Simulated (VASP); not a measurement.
The system is Nb2WS2.

```
Nb W S
1.0
     4.43513    0.00000    0.00000
    -2.21756    3.84093    0.00000
     0.00000    0.00000    5.96223
Nb W S
2 1 2
Direct
  0.33333 0.66667 0.27279
  0.33333 0.66667 0.72721
  0.00000 0.00000 0.50000
  0.66667 0.33333 0.77660
  0.66667 0.33333 0.22340
```

The cell was generated, and may not be a known phase.

```yaml
Program: VASP 6.6.1
Task: relaxation of cell and atoms
Functional: PBE
Potentials_or_basis: VASP PAW PBE potentials, release 64 (Nb_sv, W_sv, S)
Cutoff: 500 eV
k_mesh: 4 × 4 × 3
Occupations: gaussian, width 0.2 eV
Spin: no spin polarisation
```

At the start: pressure -9.8 GPa; volume 20.31 Å³/atom.

Task: How do energy, volume and symmetry change on relaxing?

Result: Over 25 steps the energy falls by 226.8 meV/atom and the volume is 22.35 Å³/atom (+10.0 %); space group P-6m2 (No. 187, to 0.1 Å) before and after.

Step by step:
| step | energy change (eV) | largest force (eV/Å) | pressure (GPa) | volume (Å³) |
| --- | --- | --- | --- | --- |
| 1 | 0.0000 | 1.0272 | -9.80 | 101.57 |
| 2 | 0.0850 | 1.5049 | 26.93 | 84.02 |
| 3 | -0.6084 | 1.0865 | 4.41 | 92.32 |
| 4 | -0.9127 | 0.6560 | 4.06 | 94.66 |
| 5 | -0.9210 | 0.6109 | 4.09 | 95.11 |
| 6 | -0.9270 | 0.7520 | -5.39 | 102.03 |
| 7 | -0.9786 | 0.5681 | -1.11 | 98.59 |
| 8 | -1.0244 | 0.3909 | -0.76 | 98.76 |
| 9 | -1.0603 | 0.0585 | 0.22 | 99.12 |
| 10 | -1.0615 | 0.1114 | 0.04 | 99.06 |
| 11 | -1.0733 | 0.0499 | 1.28 | 99.18 |
| 12 | -1.0736 | 0.0360 | 1.56 | 99.21 |
| 13 | -1.0805 | 0.1193 | 0.88 | 100.14 |
| 14 | -1.0849 | 0.2659 | -0.26 | 101.85 |
| 15 | -1.0885 | 0.2691 | -0.23 | 102.21 |
| 16 | -1.0994 | 0.2652 | -0.14 | 103.31 |
| 17 | -1.1181 | 0.1559 | 0.11 | 105.52 |
| 18 | -1.0837 | 0.8522 | 0.97 | 109.99 |
| 19 | -1.1214 | 0.1733 | 0.34 | 106.38 |
| 20 | -1.1215 | 0.1749 | 0.39 | 106.65 |
| 21 | -1.1251 | 0.1491 | 0.19 | 107.61 |
| 22 | -1.1279 | 0.2019 | -0.30 | 110.40 |
| 23 | -1.1335 | 0.1163 | 0.09 | 111.30 |
| 24 | -1.1337 | 0.0988 | 0.19 | 111.50 |
| 25 | -1.1341 | 0.0138 | -0.21 | 111.74 |

Final structure:
```
Nb W S
1.0
     4.21049    0.00000    0.00000
    -2.10525    3.64639    0.00000
     0.00000    0.00000    7.27783
Nb W S
2 1 2
Direct
  0.33333 0.66667 0.31054
  0.33333 0.66667 0.68946
  0.00000 0.00000 0.50000
  0.66667 0.33333 0.73265
  0.66667 0.33333 0.26735
```

Caveat: the k points lie up to 0.43 Å⁻¹ apart in the final cell; a cell axis changed by over 15 % at a fixed basis, so the end point is rough.

The PBE cell relaxation behind this (5 atoms in its input) needed 13 min of wall time on one MPI rank of Intel Xeon 8481C. The command was `mpirun -np 1 vasp_std > vasp.out`. The host was shared with other jobs, which can slow a run.
